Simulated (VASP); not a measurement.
A run of VASP 6.6.1 is set up as follows.

INCAR

```
PREC     = Accurate       # precision mode
ENCUT    = 600            # plane-wave cutoff, eV
EDIFF    = 1E-6           # SCF threshold, eV
ISMEAR   = 0              # smearing method
SIGMA    = 0.1            # smearing width, eV
LREAL    = False          # projectors in reciprocal space
LASPH    = True           # aspherical terms in the spheres
NELM     = 120            # most SCF steps
ALGO     = Normal         # electronic algorithm
ISIF     = 2              # what is computed and relaxed
LWAVE    = False          # write WAVECAR
LCHARG   = False          # write CHGCAR
GGA      = PS             # functional
NBANDS   = 11             # bands
GGA_COMPAT= False
```

The input KPOINTS:

```
regular mesh
0
Gamma
  6 6 6
```

POSCAR

```
MgSe
1.0
    0.0000000000      3.2100666385      3.2100666385
    3.2100666385      0.0000000000      3.2100666385
    3.2100666385      3.2100666385      0.0000000000
Mg Se
1 1
Direct
    0.0000000000      0.0000000000      0.0000000000
    0.7500000000      0.7500000000      0.7500000000
```

Potentials or basis: VASP PAW PBE potentials, release 64 (Mg, Se).

Run with:

```sh
$ cat potpaw_PBE.64/Mg/POTCAR potpaw_PBE.64/Se/POTCAR > POTCAR
$ mpirun -np 1 vasp_std > vasp.out
```

Task: What does it give for the band gap on the k mesh?

Result: 1.64 eV, direct.

Task: Estimate the pressure.

Result: -6.9 GPa.

Caveat: the cell differs from its parent crystal (Ca replaced by Mg, lengths x 0.929, strained); the PAW data sets were made with another functional, which shifts forces and pressure a little.

Timing: the PBEsol single point behind this (2 atoms in its input) needed 9.2 s (wall time) on one MPI rank of Intel Xeon Platinum 8488C (Sapphire Rapids). The host was shared with other jobs, which can slow a run.
